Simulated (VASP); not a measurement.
# Co (P6_3/mmc) in VASP: notebook

Co is run at these levels: PBEsol; tasks: single point, relaxation of cell and atoms, relaxation of shape and atoms at fixed volume.

Everything below comes from runs of VASP 6.6.1. Logs are shortened: lines on timing, memory, paths and dates and some standing lists are left out, and cuts for length are marked.

**1. The cell of the first run**

Symmetry: P6_3/mmc, No. 194, hexagonal system. Conventional cell: a = 2.603 Å, b = 2.603 Å, c = 8.443 Å, α = 90.00°, β = 90.00°, γ = 120.00°. Within 3.4 Å of Co (site symmetry -3m) lie 12 Co at 2.59 to 2.60 Å. Within 3.4 Å of Co (site symmetry -6m2) lie 12 Co at 2.59 to 2.60 Å.

**2. Single point, PBEsol, collinear spin, ferromagnetic start (equal strain along all axes, cell held: +6.0 %)**

Input file INCAR:

```
SYSTEM = Co
ALGO = Normal
EDIFF = 1E-6
ENCUT = 520
GGA = PS
ISIF = 2
ISMEAR = 0
ISPIN = 2
KPAR = 4
LASPH = .True.
LCHARG = .False.
LMAXMIX = 4
LORBIT = 11
LREAL = .False.
LWAVE = .False.
MAGMOM = 1.83 1.83 1.83 1.83
NBANDS = 30
NELM = 150
PREC = Accurate
SIGMA = 0.1
```

Input file KPOINTS:

```
k-points
0
Gamma
  24 24 8
  0 0 0
```

Input file POSCAR:

```
Co
1.0
    2.6025237331      0.0000000000      0.0000000000
   -1.3012618666      2.2538516668      0.0000000000
    0.0000000000      0.0000000000      8.4427313303
Co
4
Direct
    0.0000000000      0.0000000000      0.0000000000
    0.3333333333      0.6666666667      0.2500000000
    0.0000000000      0.0000000000      0.5000000000
    0.6666666667      0.3333333333      0.7500000000
```

Potentials or basis: VASP PAW PBE potentials, release 64 (Co).

Command:

```sh
> cat potpaw_PBE.64/Co/POTCAR > POTCAR
> mpirun -np 4 vasp_std > vasp.out
```

OUTCAR:

```text
SYSTEM = Co
   EDIFF = 1E-6
   ENCUT = 520
   GGA = PS
   ISIF = 2
   ISMEAR = 0
   ISPIN = 2
   LASPH = .True.
   LORBIT = 11
   LREAL = .False.
   NELM = 150
   PREC = Accurate

 ion  position               nearest neighbor table
   1  0.000  0.000  0.000-   2 2.59   4 2.59   4 2.59   2 2.59   4 2.59   2 2.59
   2  0.333  0.667  0.250-   1 2.59   3 2.59   1 2.59   3 2.59   1 2.59   3 2.59
   3  0.000  0.000  0.500-   2 2.59   4 2.59   4 2.59   2 2.59   4 2.59   2 2.59
   4  0.667  0.333  0.750-   1 2.59   3 2.59   1 2.59   3 2.59   1 2.59   3 2.59

  LATTYP: Found a hexagonal cell.
 ALAT       =     2.6025237331
 C/A-ratio  =     3.2440554616

  Lattice vectors:

 A1 = (   2.6025237331,   0.0000000000,   0.0000000000)
 A2 = (  -1.3012618666,   2.2538516668,   0.0000000000)
 A3 = (   0.0000000000,   0.0000000000,   8.4427313303)

Analysis of symmetry for initial positions (statically):
=====================================================================
 Subroutine PRICEL returns:
 Original cell was already a primitive cell.

 Routine SETGRP: Setting up the symmetry group for a
 hexagonal supercell.

 Subroutine GETGRP returns: Found 24 space group operations
 (whereof 12 operations were pure point group operations)
 out of a pool of 24 trial point group operations.

The static configuration has the point symmetry D_3d.
 The point group associated with its full space group is D_6h.

Analysis of symmetry for dynamics (positions and initial velocities):
=====================================================================
 Subroutine PRICEL returns:
 Original cell was already a primitive cell.

 Routine SETGRP: Setting up the symmetry group for a
 hexagonal supercell.

 Subroutine GETGRP returns: Found 24 space group operations
 (whereof 12 operations were pure point group operations)
 out of a pool of 24 trial point group operations.

The dynamic configuration has the point symmetry D_3d.
 The point group associated with its full space group is D_6h.

Analysis of structural, dynamic, and magnetic symmetry:
=====================================================================
 Subroutine PRICEL returns:
 Original cell was already a primitive cell.

 Routine SETGRP: Setting up the symmetry group for a
 hexagonal supercell.

 Subroutine GETGRP returns: Found 24 space group operations
 (whereof 12 operations were pure point group operations)
 out of a pool of 24 trial point group operations.

[... 130 lines left out ...]
   GGA     = PS    functional components
   LHFCALC =     F    Hartree Fock is set to
   AEXX    =    0.0000 exact exchange contribution
   IVDW    =     0    specifies the selected vdW correction
   LEPSILON=     F    determine dielectric tensor
   LRPA    =     F    only Hartree local field effects (RPA)
 spin polarized calculation
 Gauss-broadening in eV      SIGMA  =   0.10
  energy-cutoff  :      520.00
  volume of cell :       49.52
 maximum number of plane-waves:      1374
 NGX is ok and might be reduce to    20

 number of electron      35.9999987 magnetization       6.8529192

 Free energy of the ion-electron system (eV)
  ---------------------------------------------------
  ext. energy  EPLUGINS =         0.00000000
  ---------------------------------------------------
  free energy    TOTEN  =       -30.07780905 eV

  energy without entropy =      -30.05554701  energy(sigma->0) =      -30.06667803

 E-fermi :   8.3969     XC(G=0): -12.8167

 val. band max:        8.3968577320   @ k =   0.3333   0.0833   0.1250
 cond. band min:       8.3988030056   @ k =   0.2083   0.1250   0.1250
 fundamental gap:      0.0019452736
 Fermi energy:         8.3969275645

 spin component 1

 k-point     1 :       0.0000    0.0000    0.0000
  band No.  band energies     occupation
      1       0.1121      1.00000
      2       2.1555      1.00000
      3       2.1787      1.00000
      4       3.7461      1.00000
      5       5.6120      1.00000
      6       5.6375      1.00000
[... 781 lines left out ...]
     29      19.4825      0.00000
     30      20.0033      0.00000

 [... further k-points ...]

 spin component 2

 k-point     1 :       0.0000    0.0000    0.0000
  band No.  band energies     occupation
      1       0.1548      1.00000
      2       2.2685      1.00000
      3       2.2748      1.00000
      4       4.7400      1.00000
      5       7.0541      1.00000
      6       7.1067      1.00000
[... 781 lines left out ...]
     29      20.0514      0.00000
     30      20.5349      0.00000

 [... further k-points ...]

------------------------ aborting loop because EDIFF is reached ----------------------------------------

  FORCE on cell =-STRESS in cart. coord.  units (eV):
  Direction    XX          YY          ZZ          XY          YZ          ZX
  --------------------------------------------------------------------------------------
  -------------------------------------------------------------------------------------
  Total       -8.7193171     -8.7193171     -8.7150809      0.0000000      0.0000000     -0.0000000
  in kB     -282.0915359   -282.0915358   -281.9544847      0.0000000      0.0000000     -0.0000000
  external PRESSURE =    -282.0458521 kB  Pullay stress =       0.0000000 kB

 VOLUME and BASIS-vectors are now :
 -----------------------------------------------------------------------------
  energy-cutoff  :      520.00
  volume of cell :       49.52
      direct lattice vectors                 reciprocal lattice vectors
     2.602523733  0.000000000  0.000000000     0.384242413  0.221842461  0.000000000
    -1.301261867  2.253851667  0.000000000     0.000000000  0.443684922  0.000000000
     0.000000000  0.000000000  8.442731330     0.000000000  0.000000000  0.118445081

 POSITION                                       TOTAL-FORCE (eV/Angst)
 -----------------------------------------------------------------------------------
      0.00000      0.00000      0.00000         0.000000      0.000000     -0.000000
     -0.00000      1.50257      2.11068        -0.000000     -0.000000     -0.000000
      0.00000      0.00000      4.22137         0.000000      0.000000     -0.000000
      1.30126      0.75128      6.33205         0.000000      0.000000      0.000000
 -----------------------------------------------------------------------------------
    total drift:                                0.000000     -0.000000      0.000000

  FREE ENERGIE OF THE ION-ELECTRON SYSTEM (eV)
  ---------------------------------------------------
  free  energy   TOTEN  =       -30.0778090539 eV

  energy  without entropy=      -30.0555470076  energy(sigma->0) =      -30.06667803

 total charge

# of ion       s       p       d       tot
------------------------------------------
    1        0.440   0.421   7.183   8.045
    2        0.440   0.423   7.177   8.040
    3        0.440   0.421   7.183   8.045
    4        0.440   0.423   7.177   8.040
--------------------------------------------------
tot          1.760   1.688  28.721  32.170

 magnetization (x)

# of ion       s       p       d       tot
------------------------------------------
    1       -0.012  -0.045   1.801   1.744
    2       -0.012  -0.047   1.817   1.758
    3       -0.012  -0.045   1.801   1.744
    4       -0.012  -0.047   1.817   1.758
--------------------------------------------------
tot         -0.049  -0.184   7.236   7.003
```

Wall time 4 min (4 MPI ranks of Intel Xeon Platinum 8259CL at 2.50GHz (Skylake/Cascade Lake), shared host); peak memory 0.64 GiB.

What came out:

- Free energy: -30.0778 eV
- Pressure: -28.2 GPa
- Net moment: 6.85 μB per cell
- Site moments: Co +1.74, +1.76 (each value once) μB
- Valence electrons inside the program's atomic spheres: Co 8.04

Caveat: the cell differs from its parent crystal (equal strain along all axes, cell held: +6.0 %); the cell stands under tension; the PAW data sets were made with another functional, which shifts forces and pressure a little.

**3. Single point, PBEsol, collinear spin, ferromagnetic start (11.02 Å³/atom)**

This run uses another cell than the first one, of 11.02 Å³/atom.

Input file INCAR:

```
SYSTEM = Co
  PREC = Accurate
  ENCUT = 520
  EDIFF = 1E-6
  ISMEAR = 0
  SIGMA = 0.1
  LREAL = .FALSE.
  LASPH = .TRUE.
  NELM = 150
  ALGO = Normal
  ISIF = 2
  LWAVE = .FALSE.
  LCHARG = .FALSE.
  ISPIN = 2
  MAGMOM = 1.81 1.83 1.81 1.83
  LORBIT = 11
  LMAXMIX = 4
  GGA = PS
  NBANDS = 30
```

Input file KPOINTS:

```
Automatic mesh
0
G
  18 18 6
  0 0 0
```

Input file POSCAR:

```
Co
1.0
    2.5031514195      0.0000000000      0.0000000000
   -1.2515757097      2.1677927188      0.0000000000
    0.0000000000      0.0000000000      8.1224377630
Co
4
Direct
    0.0000000000      0.0000000000      0.0000000000
    0.3333333333      0.6666666667      0.2500000000
    0.0000000000      0.0000000000      0.5000000000
    0.6666666667      0.3333333333      0.7500000000
```

Potentials or basis: VASP PAW PBE potentials, release 64 (Co).

Command:

```sh
> cat potpaw_PBE.64/Co/POTCAR > POTCAR
> mpirun -np 1 vasp_std > vasp.out
```

OUTCAR:

```text
SYSTEM = Co
   PREC = Accurate
   ENCUT = 520
   EDIFF = 1E-6
   ISMEAR = 0
   LREAL = .FALSE.
   LASPH = .TRUE.
   NELM = 150
   ISIF = 2
   ISPIN = 2
   LORBIT = 11
   GGA = PS

 ion  position               nearest neighbor table
   1  0.000  0.000  0.000-   2 2.49   4 2.49   2 2.49   4 2.49   4 2.49   2 2.49
   2  0.333  0.667  0.250-   1 2.49   3 2.49   1 2.49   3 2.49   1 2.49   3 2.49
   3  0.000  0.000  0.500-   2 2.49   4 2.49   2 2.49   4 2.49   4 2.49   2 2.49
   4  0.667  0.333  0.750-   1 2.49   3 2.49   1 2.49   3 2.49   1 2.49   3 2.49

  LATTYP: Found a hexagonal cell.
 ALAT       =     2.5031514195
 C/A-ratio  =     3.2448847080

  Lattice vectors:

 A1 = (   2.5031514195,   0.0000000000,   0.0000000000)
 A2 = (  -1.2515757097,   2.1677927188,   0.0000000000)
 A3 = (   0.0000000000,   0.0000000000,   8.1224377630)

Analysis of symmetry for initial positions (statically):
=====================================================================
 Subroutine PRICEL returns:
 Original cell was already a primitive cell.

 Routine SETGRP: Setting up the symmetry group for a
 hexagonal supercell.

 Subroutine GETGRP returns: Found 24 space group operations
 (whereof 12 operations were pure point group operations)
 out of a pool of 24 trial point group operations.

The static configuration has the point symmetry D_3d.
 The point group associated with its full space group is D_6h.

Analysis of symmetry for dynamics (positions and initial velocities):
=====================================================================
 Subroutine PRICEL returns:
 Original cell was already a primitive cell.

 Routine SETGRP: Setting up the symmetry group for a
 hexagonal supercell.

 Subroutine GETGRP returns: Found 24 space group operations
 (whereof 12 operations were pure point group operations)
 out of a pool of 24 trial point group operations.

The dynamic configuration has the point symmetry D_3d.
 The point group associated with its full space group is D_6h.

Analysis of structural, dynamic, and magnetic symmetry:
[... 167 lines left out ...]
 val. band max:        9.9120036765   @ k =   0.2222   0.0000   0.3333
 cond. band min:       9.9216512396   @ k =   0.1667   0.0000   0.3333
 fundamental gap:      0.0096475631
 Fermi energy:         9.9186638423

 spin component 1

 k-point     1 :       0.0000    0.0000    0.0000
  band No.  band energies     occupation
      1       0.9681      1.00000
      2       3.1731      1.00000
      3       3.1951      1.00000
      4       4.7858      1.00000
      5       6.9462      1.00000
      6       6.9757      1.00000
[... 781 lines left out ...]
     29      22.1661      0.00000
     30      23.0681      0.00000

 [... further k-points ...]

 spin component 2

 k-point     1 :       0.0000    0.0000    0.0000
  band No.  band energies     occupation
      1       1.0340      1.00000
      2       3.3139      1.00000
      3       3.3194      1.00000
      4       5.7319      1.00000
      5       8.3022      1.00000
      6       8.3553      1.00000
[... 781 lines left out ...]
     29      22.5227      0.00000
     30      23.5864      0.00000

 [... further k-points ...]

------------------------ aborting loop because EDIFF is reached ----------------------------------------

  FORCE on cell =-STRESS in cart. coord.  units (eV):
  Direction    XX          YY          ZZ          XY          YZ          ZX
  --------------------------------------------------------------------------------------
  -------------------------------------------------------------------------------------
  Total       -3.6117821     -3.6117821     -3.5786307     -0.0000000      0.0000000     -0.0000000
  in kB     -131.2927849   -131.2927849   -130.0876898     -0.0000000      0.0000000     -0.0000000
  external PRESSURE =    -130.8910865 kB  Pullay stress =       0.0000000 kB

 VOLUME and BASIS-vectors are now :
 -----------------------------------------------------------------------------
  energy-cutoff  :      520.00
  volume of cell :       44.07
      direct lattice vectors                 reciprocal lattice vectors
     2.503151419  0.000000000  0.000000000     0.399496408  0.230649359  0.000000000
    -1.251575710  2.167792719  0.000000000     0.000000000  0.461298717  0.000000000
     0.000000000  0.000000000  8.122437763     0.000000000  0.000000000  0.123115748

 POSITION                                       TOTAL-FORCE (eV/Angst)
 -----------------------------------------------------------------------------------
      0.00000      0.00000      0.00000        -0.000000      0.000000      0.000000
     -0.00000      1.44520      2.03061        -0.000000      0.000000      0.000000
      0.00000      0.00000      4.06122        -0.000000      0.000000      0.000000
      1.25158      0.72260      6.09183         0.000000     -0.000000     -0.000000
 -----------------------------------------------------------------------------------
    total drift:                                0.000000     -0.000000      0.000000

  FREE ENERGIE OF THE ION-ELECTRON SYSTEM (eV)
  ---------------------------------------------------
  free  energy   TOTEN  =       -30.8119078781 eV

  energy  without entropy=      -30.7945069783  energy(sigma->0) =      -30.80320743

 total charge

# of ion       s       p       d       tot
------------------------------------------
    1        0.484   0.511   7.248   8.243
    2        0.483   0.514   7.241   8.238
    3        0.484   0.511   7.248   8.243
    4        0.483   0.514   7.241   8.238
--------------------------------------------------
tot          1.934   2.049  28.978  32.961

 magnetization (x)

# of ion       s       p       d       tot
------------------------------------------
    1       -0.014  -0.047   1.697   1.636
    2       -0.014  -0.048   1.715   1.653
    3       -0.014  -0.047   1.697   1.636
    4       -0.014  -0.048   1.715   1.653
--------------------------------------------------
tot         -0.055  -0.191   6.824   6.578
```

stdout:

```text
POSCAR found type information on POSCAR Co
 POSCAR found :  1 types and       4 ions
 scaLAPACK will be used
 -----------------------------------------------------------------------------
|                                                                             |
|                                                                             |
|     You enforced a specific xc type in the INCAR file but a different       |
|     I HOPE YOU KNOW WHAT YOU ARE DOING!                                     |
|                                                                             |
 -----------------------------------------------------------------------------

 LDA part: xc-table for (Slater+PW92), standard interpolation
 POSCAR, INCAR and KPOINTS ok, starting setup
 FFT: planning ... GRIDC
 FFT: planning ... GRID_SOFT
 FFT: planning ... GRID
 WAVECAR not read
 entering main loop
```

It took 5.2 min on 1 thread of Intel Xeon 8481C, shared host; peak memory 0.37 GiB.

Results:

- Free energy: -30.8119 eV
- Pressure: -13.1 GPa
- Net moment: 6.51 μB per cell
- Site moments: Co +1.64, +1.65 (each value once) μB
- Valence electrons inside the program's atomic spheres: Co 8.24

Caveat: the cell stands under tension; the PAW data sets were made with another functional, which shifts forces and pressure a little.

**4. Relaxation of cell and atoms, PBEsol, collinear spin, ferromagnetic start, target pressure 30 GPa, at which the enthalpy is minimised**

This run uses another cell than the first one, of 9.42 Å³/atom.

Input file INCAR:

```
ALGO = Fast ; EDIFF = 1E-7
EDIFFG = -0.008 ; ENCUT = 600
GGA = PS ; IBRION = 2
ISIF = 3 ; ISMEAR = 0
ISPIN = 2 ; KPAR = 4
LASPH = True ; LCHARG = False
LMAXMIX = 4 ; LORBIT = 11
LREAL = False ; LWAVE = False
MAGMOM = 1.77 1.79 1.77 1.79 ; NELM = 150
NSW = 70 ; PREC = Accurate
PSTRESS = 300.0 ; SIGMA = 0.1
```

Input file KPOINTS:

```
k-points
0
Gamma
  18 18 6
```

Input file POSCAR:

```
Co
1.0
    2.3765675678      0.0000000000      0.0000000000
   -1.1882837839      2.0581678875      0.0000000000
    0.0000000000      0.0000000000      7.7001115819
Co
4
Direct
    0.0000000000      0.0000000000      0.0000000000
    0.3333333333      0.6666666667      0.2500000000
    0.0000000000      0.0000000000      0.5000000000
    0.6666666667      0.3333333333      0.7500000000
```

Command:

```sh
> cat potpaw_PBE.64/Co/POTCAR > POTCAR
> mpirun -np 4 vasp_std > vasp.out
```

Run time: 9.5 min. Hardware: 4 MPI ranks of AMD EPYC 9755, shared host; peak memory 0.35 GiB.

Results (log left out):

```
Free energy                                                : -30.5995 eV
Relaxed volume                                             : 9.40 Å³/atom
Relaxed cell                                               : a = 2.376 Å, b = 2.376 Å, c = 7.690 Å, α = 90.00°, β = 90.00°, γ = 120.00°
Space group after relaxing (to 0.1 Å)                      : P6_3/mmc (No. 194)
Energy change on relaxing (the run minimises the enthalpy) : +3.1 meV/atom
Ionic steps                                                : 5
Pressure after relaxing                                    : 30.0 GPa
Net moment                                                 : 6.12 μB per cell
Site moments                                               : Co +1.51, +1.53 (each value once) μB
Valence electrons inside the program's atomic spheres      : Co 8.60, 8.59 (each value once)
```

Step by step:
| step | energy change (eV) | largest force (eV/Å) | pressure (GPa) | volume (Å³) |
| --- | --- | --- | --- | --- |
| 1 | 0.0000 | 0.0000 | 29.30 | 37.66 |
| 2 | 0.0428 | 0.0000 | 31.60 | 37.44 |
| 3 | 0.0139 | 0.0000 | 30.05 | 37.59 |
| 4 | 0.0136 | 0.0000 | 30.03 | 37.59 |
| 5 | 0.0126 | 0.0000 | 30.01 | 37.60 |

Final structure:
```
Co
1.0
     2.37605    0.00000    0.00000
    -1.18802    2.05772    0.00000
     0.00000    0.00000    7.68954
Co
4
Direct
  0.00000 0.00000 0.00000
  0.33333 0.66667 0.25000
  0.00000 0.00000 0.50000
  0.66667 0.33333 0.75000
```

Levels at points of the mesh, in eV from the Fermi level:
Spin up:
```tsv
k point	band 18	band 19	band 20	band 21	band 22	band 23	band 24	band 25
(0.00, 0.00, 0.00)	-1.40	-1.40	-1.00	-1.00	-0.50	-0.50	-0.28	7.66
(0.50, 0.00, 0.00)	-0.26	-0.23	-0.20	0.24	1.48	3.02	3.69	8.24
(0.00, 0.00, 0.50)	-1.58	-1.58	-1.58	-0.73	-0.73	-0.73	-0.73	10.78
(0.50, 0.00, 0.50)	-0.43	-0.27	-0.27	1.58	1.58	3.29	3.29	8.55
```
Spin down:
```
           k point  band 12  band 13  band 14  band 15  band 16  band 17
(0.00, 0.00, 0.00)    -1.10    -1.10    -1.04    -1.04    -0.21    -0.07
(0.50, 0.00, 0.00)    -0.24    -0.21     0.57     1.33     1.36     1.41
(0.00, 0.00, 0.50)    -1.37    -1.23    -1.23    -1.23    -1.23     0.17
(0.50, 0.00, 0.50)    -1.04    -0.30    -0.30     0.90     0.90     1.35
```

Caveat: the cell is relaxed towards a set pressure, so the run minimises the enthalpy, not the energy; the PAW data sets were made with another functional, which shifts forces and pressure a little.

(Part 1 of 2 ends here.)
